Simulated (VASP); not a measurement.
# Cs8Pb7Br24 (a cell with a defect) in VASP: single point with PBEsol

Aim: the single point of Cs8Pb7Br24 (a cell with a defect) with PBEsol.

Everything below comes from runs of VASP 6.6.1. Logs are shortened: lines on timing, memory, paths and dates and some standing lists are left out, and cuts for length are marked.

**1. The cell of the first run**

The cell holds a defect, 39 atoms: a = 11.763 Å, b = 11.763 Å, c = 11.763 Å, α = 90.00°, β = 90.00°, γ = 90.00°.

**2. Single point, PBEsol, collinear spin**

Input file INCAR:

```
PREC = Accurate ; ENCUT = 400
EDIFF = 1E-6 ; ISMEAR = -1
SIGMA = 0.05 ; LREAL = Auto
LASPH = T ; NELM = 200
ALGO = Normal ; ISIF = 2
LWAVE = F ; LCHARG = T
ISPIN = 2 ; MAGMOM = 0 0 0 0 0 0 0 0 0 0 0 0 0 0 0 0.167 0.167 0 0 0 0 0 0 0.167 0 0 0 0.167 0 0 0 0.167 0 0.167 0 0 0 0 0
LORBIT = 11 ; NUPDOWN = 1.0
GGA = PS ; LELF = T
LVHAR = T ; NBANDS = 198
NELECT = 337.0 ; ISYM = -1
GGA_COMPAT = F
```

Input file KPOINTS:

```
explicit points
1
Reciprocal
  0.25000000   0.25000000   0.25000000 1
```

Input file POSCAR:

```
Cs8Pb7Br24
1.0
   11.7633300000      0.0000000000      0.0000000000
    0.0000000000     11.7633300000      0.0000000000
    0.0000000000      0.0000000000     11.7633300000
Cs Pb Br
8 7 24
Direct
    0.0091950000      0.0066620000      0.0079620000
    0.0134190000      0.0153090000      0.4854210000
    0.0147290000      0.4889260000      0.0154330000
    0.0115930000      0.4825030000      0.4868310000
    0.4866990000      0.0165700000      0.0174840000
    0.4866260000      0.0122560000      0.4866720000
    0.4846180000      0.4883700000      0.0120780000
    0.4901120000      0.4901000000      0.4910900000
    0.2494980000      0.2501550000      0.7497210000
    0.2510570000      0.7501840000      0.2496330000
    0.2505100000      0.7503240000      0.7493130000
    0.7511720000      0.2504760000      0.2504010000
    0.7495580000      0.2497930000      0.7508730000
    0.7511710000      0.7503380000      0.2507360000
    0.7505610000      0.7498340000      0.7506000000
    0.2431580000      0.2477840000      0.9893180000
    0.2528520000      0.2536090000      0.5099130000
    0.2516050000      0.7421570000      0.0013360000
    0.2496790000      0.7567350000      0.4975290000
    0.7469580000      0.2514520000      0.0027090000
    0.7568740000      0.2487620000      0.4988790000
    0.7533500000      0.7504280000      0.0015630000
    0.7502100000      0.7504810000      0.4991190000
    0.9914520000      0.2414910000      0.2501870000
    0.0016210000      0.2506890000      0.7390700000
    0.0028780000      0.7461680000      0.2487800000
    0.0018700000      0.7522850000      0.7543020000
    0.5112270000      0.2584410000      0.2547190000
    0.4977190000      0.2493280000      0.7566460000
    0.4989620000      0.7560250000      0.2491940000
    0.4992030000      0.7464550000      0.7466970000
    0.2453010000      0.9904820000      0.2439800000
    0.2499650000      0.0021210000      0.7445800000
    0.2569170000      0.5101910000      0.2520650000
    0.2493520000      0.4981280000      0.7564360000
    0.7419610000      0.0021430000      0.2507770000
    0.7533600000      0.0014120000      0.7544840000
    0.7606820000      0.4982180000      0.2518450000
    0.7483050000      0.4986370000      0.7465750000
```

Potentials or basis: VASP PAW PBE potentials, release 64 (Cs_sv, Pb_d, Br).

Started as:

```bash
$ cat potpaw_PBE.64/Cs_sv/POTCAR potpaw_PBE.64/Pb_d/POTCAR potpaw_PBE.64/Br/POTCAR > POTCAR
$ mpirun -np 1 vasp_std > vasp.out
```

OUTCAR:

```text
PREC = Accurate
   ENCUT = 400
   EDIFF = 1E-6
   ISMEAR = -1
   LREAL = Auto
   LASPH = T
   NELM = 200
   ISIF = 2
   ISPIN = 2
   LORBIT = 11
   NUPDOWN = 1.0
   GGA = PS
   NELECT = 337.0
   ISYM = -1

 ion  position               nearest neighbor table
   1  0.009  0.007  0.008-
   2  0.013  0.015  0.485-
   3  0.015  0.489  0.015-
   4  0.012  0.483  0.487-
   5  0.487  0.017  0.017-
   6  0.487  0.012  0.487-
   7  0.485  0.488  0.012-
   8  0.490  0.490  0.491-
   9  0.249  0.250  0.750-  16 2.82  17 2.82  35 2.92  33 2.92  25 2.92  29 2.92
  10  0.251  0.750  0.250-  34 2.82  32 2.83  30 2.92  19 2.92  26 2.92  18 2.92
  11  0.251  0.750  0.749-  27 2.93  31 2.93  33 2.96  19 2.96  18 2.97  35 2.97
  12  0.751  0.250  0.250-  28 2.82  24 2.83  20 2.91  38 2.92  36 2.92  21 2.92
  13  0.750  0.250  0.751-  37 2.92  39 2.93  20 2.96  29 2.96  21 2.97  25 2.97
  14  0.751  0.750  0.251-  23 2.92  22 2.93  26 2.96  36 2.96  30 2.97  38 2.97
  15  0.751  0.750  0.751-  22 2.95  39 2.96  27 2.96  31 2.96  23 2.96  37 2.96
  16  0.243  0.248  0.989-   9 2.82
  17  0.253  0.254  0.510-   9 2.82
  18  0.252  0.742  0.001-  10 2.92  11 2.97
  19  0.250  0.757  0.498-  10 2.92  11 2.96
  20  0.747  0.251  0.003-  12 2.91  13 2.96
  21  0.757  0.249  0.499-  12 2.92  13 2.97
  22  0.753  0.750  0.002-  14 2.93  15 2.95
  23  0.750  0.750  0.499-  14 2.92  15 2.96
  24  0.991  0.241  0.250-  12 2.83
  25  0.002  0.251  0.739-   9 2.92  13 2.97
  26  0.003  0.746  0.249-  10 2.92  14 2.96
  27  0.002  0.752  0.754-  11 2.93  15 2.96
  28  0.511  0.258  0.255-  12 2.82
  29  0.498  0.249  0.757-   9 2.92  13 2.96
  30  0.499  0.756  0.249-  10 2.92  14 2.97
  31  0.499  0.746  0.747-  11 2.93  15 2.96
  32  0.245  0.990  0.244-  10 2.83
  33  0.250  0.002  0.745-   9 2.92  11 2.96
  34  0.257  0.510  0.252-  10 2.82
  35  0.249  0.498  0.756-   9 2.92  11 2.97
  36  0.742  0.002  0.251-  12 2.92  14 2.96
  37  0.753  0.001  0.754-  13 2.92  15 2.96
  38  0.761  0.498  0.252-  12 2.92  14 2.97
  39  0.748  0.499  0.747-  13 2.93  15 2.96

IMPORTANT INFORMATION: All symmetrisations will be switched off!
NOSYMM: (Re-)initialisation of all symmetry stuff for point group C_1.

----------------------------------------------------------------------------------------

                                     Primitive cell

  volume of cell :    1627.7618

  direct lattice vectors                    reciprocal lattice vectors
    11.763330000  0.000000000  0.000000000     0.085009942  0.000000000  0.000000000
     0.000000000 11.763330000  0.000000000     0.000000000  0.085009942  0.000000000
     0.000000000  0.000000000 11.763330000     0.000000000  0.000000000  0.085009942

  length of vectors
    11.763330000 11.763330000 11.763330000     0.085009942  0.085009942  0.085009942

  position of ions in fractional coordinates (direct lattice)
     0.009195000  0.006662000  0.007962000
     0.013419000  0.015309000  0.485421000
     0.014729000  0.488926000  0.015433000
     0.011593000  0.482503000  0.486831000
     0.486699000  0.016570000  0.017484000
     0.486626000  0.012256000  0.486672000
[... 31 lines left out ...]
     0.760682000  0.498218000  0.251845000
     0.748305000  0.498637000  0.746575000

  ion indices of the primitive-cell ions
   primitive index   ion index
                 1           1
                 2           2
                 3           3
                 4           4
                 5           5
                 6           6
[... 31 lines left out ...]
                38          38
                39          39

----------------------------------------------------------------------------------------

 KPOINTS: explicit points

Read explicit list of k-points.

 Found      1 k-points:

 Following reciprocal coordinates:
            Coordinates               Weight
  0.250000  0.250000  0.250000      1.000000
   k-points           NKPTS =      1   k-points in BZ     NKDIM =      1   number of bands    NBANDS=    198
   number of dos      NEDOS =    301   number of ions     NIONS =     39
   total plane-waves  NPLWV = 512000
   dimension x,y,z NGX =    80 NGY =   80 NGZ =   80
   dimension x,y,z NGXF=   160 NGYF=  160 NGZF=  160
   ions per type =               8   7  24
   NGX,Y,Z   is equivalent  to a cutoff of  11.31, 11.31, 11.31 a.u.
   NGXF,Y,Z  is equivalent  to a cutoff of  22.61, 22.61, 22.61 a.u.
 SYSTEM =  unknown system
   PREC   = accura    normal or accurate (medium, high low for compatibility)
   ISTART =      0    job   : 0-new  1-cont  2-samecut
   ICHARG =      2    charge: 1-file 2-atom 10-const
   ISPIN  =      2    spin polarized calculation?
   LNONCOLLINEAR =      F non collinear calculations
   LSORBIT =      F    spin-orbit coupling
   LASPH  =      T    aspherical Exc in radial PAW
   ENCUT  =  400.0 eV  29.40 Ry    5.42 a.u.  19.18 19.18 19.18*2*pi/ulx,y,z
   NELM   =    200;   NELMIN=  2; NELMDL= -5     # of ELM steps
   EDIFF  = 0.1E-05   stopping-criterion for ELM
   LREAL  =      T    real-space projection
   EDIFFG = 0.1E-04   stopping-criterion for IOM
   NSW    =      0    number of steps for IOM
   IBRION =     -1    ionic relax: 0-MD 1-quasi-New 2-CG
   NFREE  =      0    steps in history (QN), initial steepest desc. (CG)
   ISIF   =      2    stress and relaxation
   ISYM   =     -1    0-nonsym 1-usesym 2-fastsym
   POTIM  = 0.5000    time-step for ionic-motion
   TEBEG  =    0.0;   TEEND  =   0.0 temperature during run
   PSTRESS=    0.0 pullay stress
   NELECT =     337.0000    total number of electrons
   NUPDOWN=       1.0000    fix difference up-down
   EMIN   =  10.00;   EMAX   =-10.00  energy-range for DOS
   EFERMI =   0.00;   METHOD = LEGACY
   ISMEAR =    -1;   SIGMA  =   0.05  broadening in eV -4-tet -1-fermi 0-gaus
   EFERMI_NEDOS =   21; number of points for ismear=-14 and -15
   IALGO  =     38    algorithm
   IMIX   =      4    mixing-type and parameters
     AMIX     =   0.40;   BMIX     =  1.00
     AMIX_MAG =   1.60;   BMIX_MAG =  1.00
  volume/ion in A,a.u.               =      41.74       281.66
  Fermi-wavevector in a.u.,A,eV,Ry     =   0.968474  1.830150 12.761467  0.937941
  Thomas-Fermi vector in A             =   2.098446
   LORBIT       =     11    0 simple, 1 ext, 2 COOP (PROOUT), +10 PAW based schemes
   GGA     = PS    functional components
   LHFCALC =     F    Hartree Fock is set to
   AEXX    =    0.0000 exact exchange contribution
   IVDW    =     0    specifies the selected vdW correction
   LEPSILON=     F    determine dielectric tensor
   LRPA    =     F    only Hartree local field effects (RPA)
 spin polarized calculation
  energy-cutoff  :      400.00
  volume of cell :     1627.76
 maximum number of plane-waves:     29545
 NGX is ok and might be reduce to    80

 number of electron     336.9999954 magnetization       0.9999996

 Free energy of the ion-electron system (eV)
  ---------------------------------------------------
  ext. energy  EPLUGINS =         0.00000000
  ---------------------------------------------------
  free energy    TOTEN  =      -126.97782242 eV

  energy without entropy =     -126.79235651  energy(sigma->0) =     -126.88508947

 E-fermi :  -0.1026     XC(G=0):  -7.6361

 val. band max:       -0.1023544662   @ k =   0.2500   0.2500   0.2500
 cond. band min:      -0.0818062339   @ k =   0.2500   0.2500   0.2500
 fundamental gap:      0.0205482323
 Fermi energy:        -0.1011837048

 spin component 1

 k-point     1 :       0.2500    0.2500    0.2500
  band No.  band energies     occupation
      1     -20.4008      1.00000
      2     -20.3959      1.00000
      3     -20.3895      1.00000
      4     -20.3788      1.00000
      5     -20.3767      1.00000
      6     -20.3749      1.00000
[... 172 lines left out ...]
    179       3.5479      0.00000
    180       4.2652      0.00000
 Fermi energy:        -0.1025744905

 spin component 2

 k-point     1 :       0.2500    0.2500    0.2500
  band No.  band energies     occupation
      1     -20.4008      1.00000
      2     -20.3960      1.00000
      3     -20.3896      1.00000
      4     -20.3789      1.00000
      5     -20.3767      1.00000
      6     -20.3750      1.00000
[... 172 lines left out ...]
    179       3.5603      0.00000
    180       4.2794      0.00000
 [bands above 180 left out]

------------------------ aborting loop because EDIFF is reached ----------------------------------------

  FORCE on cell =-STRESS in cart. coord.  units (eV):
  Direction    XX          YY          ZZ          XY          YZ          ZX
  --------------------------------------------------------------------------------------
  -------------------------------------------------------------------------------------
  Total      -15.3264848    -15.3318158    -15.1786661      0.0053402     -0.2102582     -0.2151838
  in kB      -15.0855900    -15.0908372    -14.9400946      0.0052563     -0.2069535     -0.2118016
  external PRESSURE =     -15.0388406 kB  Pullay stress =       0.0000000 kB

 VOLUME and BASIS-vectors are now :
 -----------------------------------------------------------------------------
  energy-cutoff  :      400.00
  volume of cell :     1627.76
      direct lattice vectors                 reciprocal lattice vectors
    11.763330000  0.000000000  0.000000000     0.085009942  0.000000000  0.000000000
     0.000000000 11.763330000  0.000000000     0.000000000  0.085009942  0.000000000
     0.000000000  0.000000000 11.763330000     0.000000000  0.000000000  0.085009942

 POSITION                                       TOTAL-FORCE (eV/Angst)
 -----------------------------------------------------------------------------------
      0.10816      0.07837      0.09366        -0.005082     -0.004174     -0.000548
      0.15785      0.18008      5.71017         0.006916      0.002441      0.008308
      0.17326      5.75140      0.18154         0.007441      0.006995      0.006456
      0.13637      5.67584      5.72675        -0.004464     -0.007968     -0.007234
      5.72520      0.19492      0.20567         0.002344      0.007790      0.007436
      5.72434      0.14417      5.72488        -0.007612     -0.002311     -0.011759
[... 31 lines left out ...]
      8.94815      5.86070      2.96254         0.005249      0.019963      0.007331
      8.80256      5.86563      8.78221        -0.000371     -0.005557     -0.004706
 -----------------------------------------------------------------------------------
    total drift:                               -0.009413     -0.007218     -0.002422

  FREE ENERGIE OF THE ION-ELECTRON SYSTEM (eV)
  ---------------------------------------------------
  free  energy   TOTEN  =      -126.9778224234 eV

  energy  without entropy=     -126.7923565125  energy(sigma->0) =     -126.88508947

 total charge

# of ion       s       p       d       tot
------------------------------------------
    1        1.848   4.698   0.011   6.557
    2        1.848   4.698   0.012   6.558
    3        1.848   4.698   0.011   6.557
    4        1.848   4.698   0.012   6.557
    5        1.848   4.698   0.012   6.557
    6        1.848   4.698   0.011   6.557
[... 31 lines left out ...]
   38        1.605   3.213   0.008   4.826
   39        1.605   3.215   0.008   4.827
--------------------------------------------------
tot         63.274 118.148  69.253 250.674

 magnetization (x)

# of ion       s       p       d       tot
------------------------------------------
    1       -0.000  -0.000  -0.000  -0.000
    2       -0.000  -0.000  -0.000  -0.000
    3       -0.000  -0.000  -0.000  -0.000
    4       -0.000  -0.000  -0.000  -0.000
    5       -0.000  -0.000  -0.000  -0.000
    6       -0.000  -0.000  -0.000  -0.000
[... 31 lines left out ...]
   38        0.001   0.013   0.000   0.014
   39        0.000   0.003   0.000   0.003
--------------------------------------------------
tot          0.181   0.569   0.010   0.760
```

Wall time 25 min (1 thread of Intel Xeon Platinum 8488C (Sapphire Rapids), shared host); peak memory 1.5 GiB.

Results:

- Free energy: -126.9778 eV
- Largest force: 0.029 eV/Å
- Net moment: 1.00 μB per cell
- Site moments: Cs -0.00; Pb +0.05, +0.01, +0.00 (each value once); Br +0.06, +0.01, +0.00, +0.07 (each value once) μB
- Valence electrons inside the program's atomic spheres: Cs 6.56; Pb 11.79, 11.78 (each value once); Br 4.81, 4.83 (each value once)

Forces on the atoms (eV/Å):
```
Cs  -0.005 -0.004 -0.001
Cs   0.007  0.002  0.008
Cs   0.007  0.007  0.006
Cs  -0.004 -0.008 -0.007
Cs   0.002  0.008  0.007
Cs  -0.008 -0.002 -0.012
Cs  -0.008 -0.004 -0.004
Cs   0.003  0.004  0.003
Pb   0.001 -0.003  0.002
Pb  -0.005  0.011  0.000
Pb  -0.002  0.000  0.000
Pb   0.010 -0.008  0.007
Pb   0.002  0.005  0.004
Pb  -0.002  0.000 -0.008
Pb   0.002  0.003 -0.002
Br  -0.012 -0.010  0.015
Br   0.012  0.007 -0.022
Br  -0.008  0.005 -0.021
Br   0.005 -0.003  0.026
Br   0.008  0.000 -0.027
Br  -0.003  0.008  0.023
Br   0.001 -0.003  0.007
Br   0.002  0.001 -0.007
Br   0.002  0.007 -0.011
Br  -0.019  0.001 -0.001
Br  -0.023 -0.003 -0.007
Br   0.008 -0.002  0.006
Br  -0.018  0.000  0.010
Br   0.022  0.004 -0.005
Br   0.023  0.002  0.007
Br  -0.005  0.002  0.002
Br   0.010 -0.005 -0.009
Br  -0.001 -0.028  0.006
Br  -0.003 -0.014  0.010
Br   0.006  0.026 -0.003
Br  -0.006 -0.023 -0.008
Br  -0.005  0.004  0.002
Br   0.005  0.020  0.007
Br   0.000 -0.006 -0.005
```

Caveat: the cell carries a net charge on a neutralising background, which shifts energy and pressure; the cell is charged against a uniform background, so pressure and absolute levels hang on convention; the PAW data sets were made with another functional, which shifts forces and pressure a little; spin-orbit coupling is left out, which moves the levels of the heavy elements; the total moment is fixed, so each spin has its own Fermi level and the state may be an excited one.
